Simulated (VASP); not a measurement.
# Cu (P6_3/mmc) in VASP: further runs, part 2 of 2

VASP 6.6.1. The steps go on from the part before.

## (3) Relaxation of cell and atoms, LDA

This run uses another cell than the first one, of 10.90 Å³/atom.

INCAR

```
SYSTEM = Cu
PREC = Accurate ; ENCUT = 600
EDIFF = 1E-6 ; ISMEAR = -1
SIGMA = 0.15 ; LREAL = .False.
LASPH = .True. ; NELM = 80
ALGO = Fast ; ISIF = 3
LWAVE = .False. ; LCHARG = .False.
IBRION = 2 ; NSW = 80
EDIFFG = -0.001
```

KPOINTS

```
Automatic mesh
0
Gamma
  18 18 10
  0 0 0
```

POSCAR

```
Cu
1.0
    2.4881009406      0.0000000000      0.0000000000
   -1.2440504703      2.1547586217      0.0000000000
    0.0000000000      0.0000000000      4.0646520747
Cu
2
Direct
    0.3333333333      0.6666666667      0.2500000000
    0.6666666667      0.3333333333      0.7500000000
```

Potentials or basis: VASP PAW LDA potentials, release 64 (Cu).

On the command line:

```console
> cat potpaw_LDA.64/Cu/POTCAR > POTCAR
> mpirun -np 1 vasp_std > vasp.out
```

OUTCAR:

```text
SYSTEM = Cu
   PREC = Accurate
   ENCUT = 600
   EDIFF = 1E-6
   ISMEAR = -1
   LREAL = .False.
   LASPH = .True.
   NELM = 80
   ISIF = 3
   IBRION = 2
   NSW = 80
   EDIFFG = -0.001

 ion  position               nearest neighbor table
   1  0.333  0.667  0.250-   2 2.49   2 2.49   2 2.49   2 2.49   2 2.49   2 2.49
   2  0.667  0.333  0.750-   1 2.49   1 2.49   1 2.49   1 2.49   1 2.49   1 2.49

  LATTYP: Found a hexagonal cell.
 ALAT       =     2.4881009406
 C/A-ratio  =     1.6336363241

  Lattice vectors:

 A1 = (   2.4881009406,   0.0000000000,   0.0000000000)
 A2 = (  -1.2440504703,   2.1547586217,   0.0000000000)
 A3 = (   0.0000000000,   0.0000000000,   4.0646520747)

Analysis of symmetry for initial positions (statically):
=====================================================================
 Subroutine PRICEL returns:
 Original cell was already a primitive cell.

 Routine SETGRP: Setting up the symmetry group for a
 hexagonal supercell.

 Subroutine GETGRP returns: Found 24 space group operations
 (whereof 12 operations were pure point group operations)
 out of a pool of 24 trial point group operations.

The static configuration has the point symmetry D_3d.
 The point group associated with its full space group is D_6h.

Analysis of symmetry for dynamics (positions and initial velocities):
=====================================================================
 Subroutine PRICEL returns:
 Original cell was already a primitive cell.

 Routine SETGRP: Setting up the symmetry group for a
 hexagonal supercell.

 Subroutine GETGRP returns: Found 24 space group operations
 (whereof 12 operations were pure point group operations)
 out of a pool of 24 trial point group operations.

The dynamic configuration has the point symmetry D_3d.
 The point group associated with its full space group is D_6h.

 Subroutine INISYM returns: Found 24 space group operations
 (whereof 12 operations are pure point group operations),
 and found     1 'primitive' translations

----------------------------------------------------------------------------------------

                                     Primitive cell

  volume of cell :      21.7916

  direct lattice vectors                    reciprocal lattice vectors
     2.488100941  0.000000000  0.000000000     0.401912954  0.232044552  0.000000000
    -1.244050470  2.154758622  0.000000000     0.000000000  0.464089105  0.000000000
     0.000000000  0.000000000  4.064652075     0.000000000  0.000000000  0.246023517

  length of vectors
     2.488100941  2.488100941  4.064652075     0.464089105  0.464089105  0.246023517

  position of ions in fractional coordinates (direct lattice)
     0.333333333  0.666666667  0.250000000
     0.666666667  0.333333333  0.750000000

  ion indices of the primitive-cell ions
   primitive index   ion index
                 1           1
                 2           2

----------------------------------------------------------------------------------------

 KPOINTS: Automatic mesh

Automatic generation of k-mesh.
 Grid dimensions read from file:
 generate k-points for:   18   18   10

 Generating k-lattice:

  Cartesian coordinates                     Fractional coordinates (reciprocal lattice)
     0.022328497  0.012891364  0.000000000     0.055555556 -0.000000000  0.000000000
     0.000000000  0.025782728  0.000000000     0.000000000  0.055555556  0.000000000
[... 63 lines left out ...]
   NFREE  =      1    steps in history (QN), initial steepest desc. (CG)
   ISIF   =      3    stress and relaxation
   ISYM   =      2    0-nonsym 1-usesym 2-fastsym
   POTIM  = 0.5000    time-step for ionic-motion
   TEBEG  =    0.0;   TEEND  =   0.0 temperature during run
   PSTRESS=    0.0 pullay stress
   NELECT =      22.0000    total number of electrons
   NUPDOWN=      -1.0000    fix difference up-down
   EMIN   =  10.00;   EMAX   =-10.00  energy-range for DOS
   EFERMI =   0.00;   METHOD = LEGACY
   ISMEAR =    -1;   SIGMA  =   0.15  broadening in eV -4-tet -1-fermi 0-gaus
   EFERMI_NEDOS =   21; number of points for ismear=-14 and -15
   IALGO  =     68    algorithm
   IMIX   =      4    mixing-type and parameters
     AMIX     =   0.40;   BMIX     =  1.00
     AMIX_MAG =   1.60;   BMIX_MAG =  1.00
  volume/ion in A,a.u.               =      10.90        73.53
  Fermi-wavevector in a.u.,A,eV,Ry     =   1.642300  3.103496 36.696927  2.697148
  Thomas-Fermi vector in A             =   2.732625
   LORBIT       =      0    0 simple, 1 ext, 2 COOP (PROOUT), +10 PAW based schemes
   GGA     = CA    functional components
   LHFCALC =     F    Hartree Fock is set to
   AEXX    =    0.0000 exact exchange contribution
   IVDW    =     0    specifies the selected vdW correction
   LEPSILON=     F    determine dielectric tensor
   LRPA    =     F    only Hartree local field effects (RPA)
 conjugate gradient relaxation of ions
 non-spin polarized calculation
 RMM-DIIS sequential band-by-band and
  energy-cutoff  :      600.00
  volume of cell :       21.79
 maximum number of plane-waves:       756
 NGX is ok and might be reduce to    20

--------------------------------------- Ionic step        1  -------------------------------------------

 number of electron      21.9999989 magnetization

 Free energy of the ion-electron system (eV)
  ---------------------------------------------------
  ext. energy  EPLUGINS =         0.00000000
  ---------------------------------------------------
  free energy    TOTEN  =        -9.41857222 eV

  energy without entropy =       -9.37110219  energy(sigma->0) =       -9.39483720

------------------------ aborting loop because EDIFF is reached ----------------------------------------

  FORCE on cell =-STRESS in cart. coord.  units (eV):
  Direction    XX          YY          ZZ          XY          YZ          ZX
  --------------------------------------------------------------------------------------
  -------------------------------------------------------------------------------------
  Total        0.0805465      0.0805465      0.1914353      0.0000000     -0.0000000      0.0000000
  in kB        5.9219844      5.9219844     14.0748141      0.0000000     -0.0000000      0.0000000
  external PRESSURE =       8.6395943 kB  Pullay stress =       0.0000000 kB
[... 89 lines left out ...]
  FREE ENERGIE OF THE ION-ELECTRON SYSTEM (eV)
  ---------------------------------------------------
  free  energy   TOTEN  =        -9.4190610174 eV

  energy  without entropy=       -9.3713440323  energy(sigma->0) =       -9.39520252

[... ionic steps 4 to 73 ...]

--------------------------------------- Ionic step       74  -------------------------------------------

 number of electron      21.9999988 magnetization

------------------------ aborting loop because EDIFF is reached ----------------------------------------
[... 67 lines left out ...]
--------------------------------------- Ionic step       76  -------------------------------------------

 number of electron      21.9999988 magnetization

 Free energy of the ion-electron system (eV)
  ---------------------------------------------------
  ext. energy  EPLUGINS =         0.00000000
  ---------------------------------------------------
  free energy    TOTEN  =        -9.41910262 eV

  energy without entropy =       -9.37124082  energy(sigma->0) =       -9.39517172

 E-fermi :   8.3032     XC(G=0): -13.5503

 val. band max:        8.2742178290   @ k =   0.5000  -0.0000   0.1000
 cond. band min:       8.3084703060   @ k =   0.2778  -0.0000   0.3000
 fundamental gap:      0.0342524770
 Fermi energy:         8.3031616902

 k-point     1 :       0.0000    0.0000    0.0000
  band No.  band energies     occupation
      1      -1.6143      2.00000
      2       2.7447      2.00000
      3       4.9802      2.00000
      4       5.0683      2.00000
      5       5.0683      2.00000
      6       5.2993      2.00000
      7       5.2993      2.00000
      8       5.6416      2.00000
      9       5.6416      2.00000
     10       6.4716      1.99999
     11       6.4716      1.99999
     12       7.0776      1.99943
     13      12.3729      0.00000
     14      30.4538      0.00000
[... 401 lines left out ...]
      2       3.4807      2.00000
      3       3.6251      2.00000
      4       4.6910      2.00000
      5       4.9332      2.00000
      6       5.1007      2.00000
      7       5.3310      2.00000
      8       6.4383      1.99999
      9       6.5691      1.99998
     10       6.5826      1.99998
     11       8.0665      1.65777
     12      11.3364      0.00000
     13      16.0642      0.00000
     14      16.5507      0.00000
     15      19.4080      0.00000

 [... further k-points ...]
[... 5 lines left out ...]
  --------------------------------------------------------------------------------------
  -------------------------------------------------------------------------------------
  Total        0.0019324      0.0019324     -0.0019207     -0.0000000      0.0000000      0.0000000
  in kB        0.1413584      0.1413584     -0.1405037     -0.0000000      0.0000000      0.0000000
  external PRESSURE =       0.0474044 kB  Pullay stress =       0.0000000 kB
[... 17 lines left out ...]
  FREE ENERGIE OF THE ION-ELECTRON SYSTEM (eV)
  ---------------------------------------------------
  free  energy   TOTEN  =        -9.4191026171 eV

  energy  without entropy=       -9.3712408233  energy(sigma->0) =       -9.39517172

 reached required accuracy - stopping structural energy minimisation
```

Wall time 25 min (1 thread of Oxide Virtual Turin-like, shared host); peak memory 0.17 GiB.

What came out:

```
Free energy                           : -9.4191 eV
Relaxed volume                        : 10.95 Å³/atom
Relaxed cell                          : a = 2.489 Å, b = 2.489 Å, c = 4.083 Å, α = 90.00°, β = 90.00°, γ = 120.00°
Space group after relaxing (to 0.1 Å) : P6_3/mmc (No. 194)
Energy gained by relaxing             : 0.3 meV/atom
Ionic steps                           : 76
Pressure after relaxing               : 0.0 GPa
Band gap on the k mesh                : zero (bands 11 and 12 overlap by 6.35 eV)
```

The path:
```csv
step,energy change (eV),largest force (eV/Å),pressure (GPa),volume (Å³)
1,0.0000,0.0000,0.86,21.79
3,-0.0005,0.0000,-0.09,21.92
5,-0.0005,0.0000,-0.13,21.91
7,-0.0005,0.0000,-0.10,21.91
9,-0.0005,0.0000,0.36,21.87
11,-0.0005,0.0000,0.09,21.88
13,-0.0005,0.0000,0.41,21.89
15,-0.0005,0.0000,-0.49,21.92
17,-0.0005,0.0000,0.26,21.90
19,-0.0005,0.0000,0.76,21.91
21,-0.0005,0.0000,0.62,21.88
23,-0.0005,0.0000,-0.11,21.90
25,-0.0005,0.0000,-0.39,21.90
27,-0.0005,0.0000,-0.01,21.90
29,-0.0005,0.0000,0.05,21.90
31,-0.0005,0.0000,0.13,21.90
33,-0.0005,0.0000,0.10,21.90
35,-0.0005,0.0000,0.10,21.90
37,-0.0005,0.0000,0.10,21.90
39,-0.0005,0.0000,0.10,21.90
41,-0.0005,0.0000,0.10,21.90
43,-0.0005,0.0000,0.10,21.90
45,-0.0005,0.0000,0.10,21.90
47,-0.0005,0.0000,0.10,21.90
49,-0.0005,0.0000,0.10,21.90
51,-0.0005,0.0000,0.10,21.90
53,-0.0005,0.0000,0.10,21.90
55,-0.0005,0.0000,0.10,21.90
57,-0.0005,0.0000,0.07,21.90
59,-0.0005,0.0000,-0.01,21.90
61,-0.0005,0.0000,0.42,21.90
63,-0.0005,0.0000,0.09,21.90
65,-0.0005,0.0000,0.24,21.90
67,-0.0005,0.0000,-0.03,21.90
69,-0.0005,0.0000,0.07,21.90
71,-0.0005,0.0000,0.04,21.90
73,-0.0005,0.0000,0.11,21.90
75,-0.0005,0.0000,0.06,21.90
76,-0.0005,0.0000,0.00,21.90
```

Final structure:
```cif
data_structure
_symmetry_space_group_name_H-M 'P 1'
_symmetry_Int_Tables_number 1
_cell_length_a 2.4888
_cell_length_b 2.4888
_cell_length_c 4.0828
_cell_angle_alpha 90.000
_cell_angle_beta 90.000
_cell_angle_gamma 120.000
_cell_volume 21.90
loop_
_atom_site_label
_atom_site_type_symbol
_atom_site_fract_x
_atom_site_fract_y
_atom_site_fract_z
_atom_site_occupancy
Cu1 Cu 0.33333 0.66667 0.25000 1
Cu2 Cu 0.66667 0.33333 0.75000 1
```

## (4) Relaxation of shape and atoms at fixed volume, LDA (11.12 Å³/atom)

This run uses another cell than the first one, of 11.12 Å³/atom.

INCAR

```
ALGO     = Normal         # electronic algorithm
EDIFF    = 1E-6           # SCF threshold, eV
EDIFFG   = -0.001         # ionic threshold
ENCUT    = 600            # plane-wave cutoff, eV
GGA      = CA             # functional
IBRION   = 2              # ionic algorithm
ISIF     = 4              # what is computed and relaxed
ISMEAR   = -1             # smearing method
LASPH    = T              # aspherical terms in the spheres
LCHARG   = F              # write CHGCAR
LREAL    = F              # projectors in reciprocal space
LWAVE    = F              # write WAVECAR
NELM     = 80             # most SCF steps
NSW      = 80             # ionic steps
PREC     = Accurate       # precision mode
SIGMA    = 0.15           # smearing width, eV
```

KPOINTS

```
k-points
0
Gamma
  18 18 10
```

POSCAR

```
Cu
1.0
    2.5015092156      0.0000000000      0.0000000000
   -1.2507546078      2.1663705285      0.0000000000
    0.0000000000      0.0000000000      4.1038797322
Cu
2
Direct
    0.3333333333      0.6666666667      0.2500000000
    0.6666666667      0.3333333333      0.7500000000
```

On the command line:

```console
> cat potpaw_LDA.64/Cu/POTCAR > POTCAR
> mpirun -np 1 vasp_std > vasp.out
```

Run time: 77 s. Hardware: 1 thread of Oxide Virtual Turin-like, shared host; peak memory 0.15 GiB.

Results (log left out):

| Property | Result |
| --- | --- |
| Free energy | -9.4165 eV |
| Pressure after relaxing | -2.3 GPa |
| Band gap on the k mesh | zero (bands 11 and 12 overlap by 6.29 eV) |

Final structure:
```xyz
2
Lattice="2.5015 0.0000 0.0000 -1.2508 2.1664 0.0000 0.0000 0.0000 4.1039" Properties=species:S:1:pos:R:3 pbc="T T T"
Cu    0.0000    1.4442    1.0260
Cu    1.2508    0.7221    3.0779
```

Levels at points of the mesh, in eV from the Fermi level:
| k point | band 7 | band 8 | band 9 | band 10 | band 11 | band 12 | band 13 | band 14 | band 15 |
| --- | --- | --- | --- | --- | --- | --- | --- | --- | --- |
| (0.00, 0.00, 0.00) | -2.96 | -2.62 | -2.62 | -1.81 | -1.81 | -1.18 | 3.99 | 22.03 | 22.67 |
| (0.50, 0.00, 0.00) | -2.93 | -1.70 | -1.67 | -1.60 | 0.02 | 1.70 | 8.02 | 8.41 | 11.11 |
| (0.00, 0.00, 0.50) | -3.22 | -3.22 | -2.06 | -2.06 | -2.06 | -2.06 | 12.85 | 12.85 | 22.72 |
| (0.50, 0.00, 0.50) | -2.01 | -2.01 | -1.64 | -1.64 | 0.46 | 0.46 | 5.18 | 5.18 | 16.73 |

## (5) Overview

| task | cell | gap on the mesh (eV) | pressure (GPa) |
| --- | --- | --- | --- |
| relaxation of shape and atoms at fixed volume | relaxed from a = 2.468, b = 2.468, c = 4.050 Å, angles 90.0, 90.0, 120.0°, 2 atoms | none | 4.8 |
| relaxation of cell and atoms | relaxed from a = 2.488, b = 2.488, c = 4.065 Å, angles 90.0, 90.0, 120.0°, 2 atoms | none | 0.0 |
| relaxation of shape and atoms at fixed volume | relaxed from a = 2.502, b = 2.502, c = 4.104 Å, angles 90.0, 90.0, 120.0°, 2 atoms | none | -2.3 |

Alike in all rows: level LDA; potentials or basis VASP PAW LDA potentials, release 64 (Cu); no spin polarisation; k mesh 18 × 18 × 10; cutoff (eV) 600; smearing fermi-dirac 0.15 eV.

Total energies depend on the potentials used, so only differences within one code and one set of settings carry meaning.

The gap in the log of VASP goes by the Fermi energy; the results here count the filled bands.